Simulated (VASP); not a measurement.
# Mo (P6/mmm) in VASP: relaxation of cell and atoms with PBEsol

Aim: the relaxation of cell and atoms of Mo with PBEsol.

Everything below comes from runs of VASP 6.6.1. Logs are shortened: lines on timing, memory, paths and dates and some standing lists are left out, and cuts for length are marked.

## 1. The cell of the first run

It takes space group P6/mmm (No. 191, hexagonal). The conventional cell has a = 2.713 Å, b = 2.713 Å, c = 2.535 Å, α = 90.00°, β = 90.00°, γ = 120.00°. Mo (site symmetry 6/mmm) has 8 Mo at 2.53 to 2.71 Å within 3.3 Å.

This isn't the form of Mo at room conditions, which is bcc.

## 2. Relaxation of cell and atoms, PBEsol

INCAR

```
SYSTEM = Mo
PREC = Accurate
ENCUT = 600
EDIFF = 1E-6
ISMEAR = 0
SIGMA = 0.1
LREAL = .False.
LASPH = .True.
NELM = 60
ALGO = Fast
ISIF = 3
LWAVE = .False.
LCHARG = .False.
GGA = PS
IBRION = 2
NSW = 100
EDIFFG = -0.01
```

KPOINTS

```
Automatic mesh
0
Gamma
  24 24 22
  0 0 0
```

POSCAR

```
Mo
1.0
    2.7126311043      0.0000000000      0.0000000000
   -1.3563155522      2.3492074474      0.0000000000
    0.0000000000      0.0000000000      2.5346146881
Mo
1
Direct
    0.0000000000      0.0000000000      0.0000000000
```

Potentials or basis: VASP PAW PBE potentials, release 64 (Mo_sv).

Run with:

```console
$ cat potpaw_PBE.64/Mo_sv/POTCAR > POTCAR
$ mpirun -np 1 vasp_std > vasp.out
```

OUTCAR:

```text
SYSTEM = Mo
   PREC = Accurate
   ENCUT = 600
   EDIFF = 1E-6
   ISMEAR = 0
   LREAL = .False.
   LASPH = .True.
   NELM = 60
   ISIF = 3
   GGA = PS
   IBRION = 2
   NSW = 100
   EDIFFG = -0.01

 ion  position               nearest neighbor table
   1  0.000  0.000  0.000-

  LATTYP: Found a hexagonal cell.
 ALAT       =     2.7126311043
 C/A-ratio  =     0.9343750000

  Lattice vectors:

 A1 = (   2.7126311043,   0.0000000000,   0.0000000000)
 A2 = (  -1.3563155522,   2.3492074474,   0.0000000000)
 A3 = (   0.0000000000,   0.0000000000,   2.5346146881)

Analysis of symmetry for initial positions (statically):
=====================================================================
 Subroutine PRICEL returns:
 Original cell was already a primitive cell.

 Routine SETGRP: Setting up the symmetry group for a
 hexagonal supercell.

 Subroutine GETGRP returns: Found 24 space group operations
 (whereof 24 operations were pure point group operations)
 out of a pool of 24 trial point group operations.

The static configuration has the point symmetry D_6h.

Analysis of symmetry for dynamics (positions and initial velocities):
=====================================================================
 Subroutine PRICEL returns:
 Original cell was already a primitive cell.

 Routine SETGRP: Setting up the symmetry group for a
 hexagonal supercell.

 Subroutine GETGRP returns: Found 24 space group operations
 (whereof 24 operations were pure point group operations)
 out of a pool of 24 trial point group operations.

The dynamic configuration has the point symmetry D_6h.

 Subroutine INISYM returns: Found 24 space group operations
 (whereof 24 operations are pure point group operations),
 and found     1 'primitive' translations

----------------------------------------------------------------------------------------

                                     Primitive cell

  volume of cell :      16.1519

  direct lattice vectors                    reciprocal lattice vectors
     2.712631104  0.000000000  0.000000000     0.368645777  0.212837738  0.000000000
    -1.356315552  2.349207447  0.000000000     0.000000000  0.425675477  0.000000000
     0.000000000  0.000000000  2.534614688     0.000000000  0.000000000  0.394537286

  length of vectors
     2.712631104  2.712631104  2.534614688     0.425675477  0.425675477  0.394537286

  position of ions in fractional coordinates (direct lattice)
     0.000000000  0.000000000  0.000000000

  ion indices of the primitive-cell ions
   primitive index   ion index
                 1           1

----------------------------------------------------------------------------------------

 KPOINTS: Automatic mesh

Automatic generation of k-mesh.
 Grid dimensions read from file:
 generate k-points for:   24   24   22

 Generating k-lattice:

  Cartesian coordinates                     Fractional coordinates (reciprocal lattice)
     0.015360241  0.008868239  0.000000000     0.041666667  0.000000000  0.000000000
     0.000000000  0.017736478  0.000000000     0.000000000  0.041666667  0.000000000
     0.000000000  0.000000000  0.017933513     0.000000000  0.000000000  0.045454545

  Length of vectors
     0.017736478  0.017736478  0.017933513

  Shift w.r.t. Gamma in fractional coordinates (k-lattice)
     0.000000000  0.000000000  0.000000000

 Subroutine IBZKPT returns following result:
 ===========================================

 Found    732 irreducible k-points:

 Following reciprocal coordinates:
            Coordinates               Weight
  0.000000  0.000000  0.000000      1.000000
  0.041667  0.000000  0.000000      6.000000
  0.083333  0.000000  0.000000      6.000000
  0.125000  0.000000  0.000000      6.000000
  0.166667 -0.000000  0.000000      6.000000
  0.208333  0.000000  0.000000      6.000000
[... 16 lines left out ...]
  0.416667  0.041667  0.000000     12.000000
  0.458333  0.041667  0.000000     12.000000
 [... further k-points ...]
   k-points           NKPTS =    732   k-points in BZ     NKDIM =    732   number of bands    NBANDS=     11
   number of dos      NEDOS =    301   number of ions     NIONS =      1
   total plane-waves  NPLWV =  11520
   dimension x,y,z NGX =    24 NGY =   24 NGZ =   20
   dimension x,y,z NGXF=    48 NGYF=   48 NGZF=   40
   ions per type =               1
   NGX,Y,Z   is equivalent  to a cutoff of  14.71, 14.71, 13.12 a.u.
   NGXF,Y,Z  is equivalent  to a cutoff of  29.42, 29.42, 26.24 a.u.
 SYSTEM =  Mo
   PREC   = accura    normal or accurate (medium, high low for compatibility)
   ISTART =      0    job   : 0-new  1-cont  2-samecut
   ICHARG =      2    charge: 1-file 2-atom 10-const
   ISPIN  =      1    spin polarized calculation?
   LNONCOLLINEAR =      F non collinear calculations
   LSORBIT =      F    spin-orbit coupling
   LASPH  =      T    aspherical Exc in radial PAW
   ENCUT  =  600.0 eV  44.10 Ry    6.64 a.u.   5.42  5.42  5.06*2*pi/ulx,y,z
   NELM   =     60;   NELMIN=  2; NELMDL= -5     # of ELM steps
   EDIFF  = 0.1E-05   stopping-criterion for ELM
   LREAL  =      F    real-space projection
   EDIFFG = -.1E-01   stopping-criterion for IOM
   NSW    =    100    number of steps for IOM
   IBRION =      2    ionic relax: 0-MD 1-quasi-New 2-CG
   NFREE  =      1    steps in history (QN), initial steepest desc. (CG)
   ISIF   =      3    stress and relaxation
   ISYM   =      2    0-nonsym 1-usesym 2-fastsym
   POTIM  = 0.5000    time-step for ionic-motion
   TEBEG  =    0.0;   TEEND  =   0.0 temperature during run
   PSTRESS=    0.0 pullay stress
   NELECT =      14.0000    total number of electrons
   NUPDOWN=      -1.0000    fix difference up-down
   EMIN   =  10.00;   EMAX   =-10.00  energy-range for DOS
   EFERMI =   0.00;   METHOD = LEGACY
   ISMEAR =     0;   SIGMA  =   0.10  broadening in eV -4-tet -1-fermi 0-gaus
   EFERMI_NEDOS =   21; number of points for ismear=-14 and -15
   IALGO  =     68    algorithm
   IMIX   =      4    mixing-type and parameters
     AMIX     =   0.40;   BMIX     =  1.00
     AMIX_MAG =   1.60;   BMIX_MAG =  1.00
  volume/ion in A,a.u.               =      16.15       109.00
  Fermi-wavevector in a.u.,A,eV,Ry     =   1.560904  2.949681 33.149519  2.436421
  Thomas-Fermi vector in A             =   2.664048
   LORBIT       =      0    0 simple, 1 ext, 2 COOP (PROOUT), +10 PAW based schemes
   GGA     = PS    functional components
   LHFCALC =     F    Hartree Fock is set to
   AEXX    =    0.0000 exact exchange contribution
   IVDW    =     0    specifies the selected vdW correction
   LEPSILON=     F    determine dielectric tensor
   LRPA    =     F    only Hartree local field effects (RPA)
 conjugate gradient relaxation of ions
 non-spin polarized calculation
 RMM-DIIS sequential band-by-band and
 Gauss-broadening in eV      SIGMA  =   0.10
  energy-cutoff  :      600.00
  volume of cell :       16.15
 maximum number of plane-waves:       562
 NGX is ok and might be reduce to    24

--------------------------------------- Ionic step        1  -------------------------------------------

 number of electron      14.0000002 magnetization

 Free energy of the ion-electron system (eV)
  ---------------------------------------------------
  ext. energy  EPLUGINS =         0.00000000
  ---------------------------------------------------
  free energy    TOTEN  =       -10.86569675 eV

  energy without entropy =      -10.86131845  energy(sigma->0) =      -10.86350760

------------------------ aborting loop because EDIFF is reached ----------------------------------------

  FORCE on cell =-STRESS in cart. coord.  units (eV):
  Direction    XX          YY          ZZ          XY          YZ          ZX
  --------------------------------------------------------------------------------------
  -------------------------------------------------------------------------------------
  Total        0.5350533      0.5350533     -0.4667986     -0.0000000      0.0000000      0.0000000
  in kB       53.0742098     53.0742098    -46.3037372     -0.0000000      0.0000000      0.0000000
  external PRESSURE =      19.9482275 kB  Pullay stress =       0.0000000 kB
[... 86 lines left out ...]
  FREE ENERGIE OF THE ION-ELECTRON SYSTEM (eV)
  ---------------------------------------------------
  free  energy   TOTEN  =       -10.8751875985 eV

  energy  without entropy=      -10.8709606463  energy(sigma->0) =      -10.87307412

[... ionic steps 4 to 7 ...]

--------------------------------------- Ionic step        8  -------------------------------------------

 number of electron      14.0000000 magnetization

------------------------ aborting loop because EDIFF is reached ----------------------------------------

  FORCE on cell =-STRESS in cart. coord.  units (eV):
  Direction    XX          YY          ZZ          XY          YZ          ZX
  --------------------------------------------------------------------------------------
  -------------------------------------------------------------------------------------
  Total       -0.0113800     -0.0113800      0.0100486      0.0000000      0.0000000      0.0000000
  in kB       -1.1190706     -1.1190706      0.9881492      0.0000000      0.0000000      0.0000000
  external PRESSURE =      -0.4166640 kB  Pullay stress =       0.0000000 kB
[... 55 lines left out ...]
  energy  without entropy=      -10.8716362480  energy(sigma->0) =      -10.87368584

--------------------------------------- Ionic step       10  -------------------------------------------

 number of electron      14.0000000 magnetization

 Free energy of the ion-electron system (eV)
  ---------------------------------------------------
  ext. energy  EPLUGINS =         0.00000000
  ---------------------------------------------------
  free energy    TOTEN  =       -10.87573813 eV

  energy without entropy =      -10.87164441  energy(sigma->0) =      -10.87369127

 E-fermi :  11.6154     XC(G=0): -13.2079

 val. band max:       11.6121551429   @ k =   0.1250   0.0000   0.2273
 cond. band min:      11.6157268153   @ k =   0.2083   0.0417   0.4545
 fundamental gap:      0.0035716724
 Fermi energy:        11.6154233349

 k-point     1 :       0.0000    0.0000    0.0000
  band No.  band energies     occupation
      1     -49.2822      2.00000
      2     -22.5994      2.00000
      3     -22.5994      2.00000
      4     -22.3391      2.00000
      5       4.8044      2.00000
      6       7.2198      2.00000
      7      10.6960      2.00000
      8      10.6960      2.00000
      9      16.0069      0.00000
     10      16.0069      0.00000
     11      24.4755      0.00000
[... 309 lines left out ...]
 k-point    24 :       0.4583    0.0417    0.0000
  band No.  band energies     occupation
      1     -49.0630      2.00000
      2     -23.9411      2.00000
      3     -22.9277      2.00000
      4     -22.1926      2.00000
      5       6.7444      2.00000
      6       8.3319      2.00000
      7      12.4574      0.00000
      8      13.0646      0.00000
      9      15.3318      0.00000
     10      16.0962      0.00000
     11      21.7377      0.00000

 [... further k-points ...]

------------------------ aborting loop because EDIFF is reached ----------------------------------------

  FORCE on cell =-STRESS in cart. coord.  units (eV):
  Direction    XX          YY          ZZ          XY          YZ          ZX
  --------------------------------------------------------------------------------------
  -------------------------------------------------------------------------------------
  Total        0.0096880      0.0096880      0.0072043     -0.0000000      0.0000000      0.0000000
  in kB        0.9529462      0.9529462      0.7086378     -0.0000000      0.0000000      0.0000000
  external PRESSURE =       0.8715100 kB  Pullay stress =       0.0000000 kB
[... 16 lines left out ...]
  FREE ENERGIE OF THE ION-ELECTRON SYSTEM (eV)
  ---------------------------------------------------
  free  energy   TOTEN  =       -10.8757381338 eV

  energy  without entropy=      -10.8716444111  energy(sigma->0) =      -10.87369127

 reached required accuracy - stopping structural energy minimisation
```

Run time: 5 min. Hardware: 1 thread of Intel Xeon Platinum 8488C (Sapphire Rapids), shared host; peak memory 0.29 GiB.

What came out:

```
Free energy                           : -10.8757 eV
Relaxed volume                        : 16.29 Å³/atom
Relaxed cell                          : a = 2.745 Å, b = 2.745 Å, c = 2.496 Å, α = 90.00°, β = 90.00°, γ = 120.00°
Space group after relaxing (to 0.1 Å) : P6/mmm (No. 191)
Energy gained by relaxing             : 10.0 meV/atom
Ionic steps                           : 10
Pressure after relaxing               : 0.1 GPa
Band gap on the k mesh                : zero (bands 7 and 8 overlap by 1.93 eV)
```

The path:
```csv
step,energy change (eV),largest force (eV/Å),pressure (GPa),volume (Å³)
1,0.0000,0.0000,1.99,16.15
2,-0.0007,0.0000,-3.96,16.61
3,-0.0095,0.0000,-1.38,16.39
4,-0.0081,0.0000,2.42,16.12
5,-0.0100,0.0000,-0.20,16.30
6,-0.0100,0.0000,-0.06,16.29
7,-0.0100,0.0000,-0.01,16.29
8,-0.0100,0.0000,-0.04,16.29
9,-0.0100,0.0000,0.12,16.28
10,-0.0100,0.0000,0.09,16.29
```

Final structure:
```xyz
1
Lattice="2.7452 0.0000 0.0000 -1.3726 2.3774 0.0000 0.0000 0.0000 2.4957" Properties=species:S:1:pos:R:3 pbc="T T T"
Mo    0.0000    0.0000    0.0000
```

Caveat: the PAW data sets were made with another functional, which shifts forces and pressure a little.
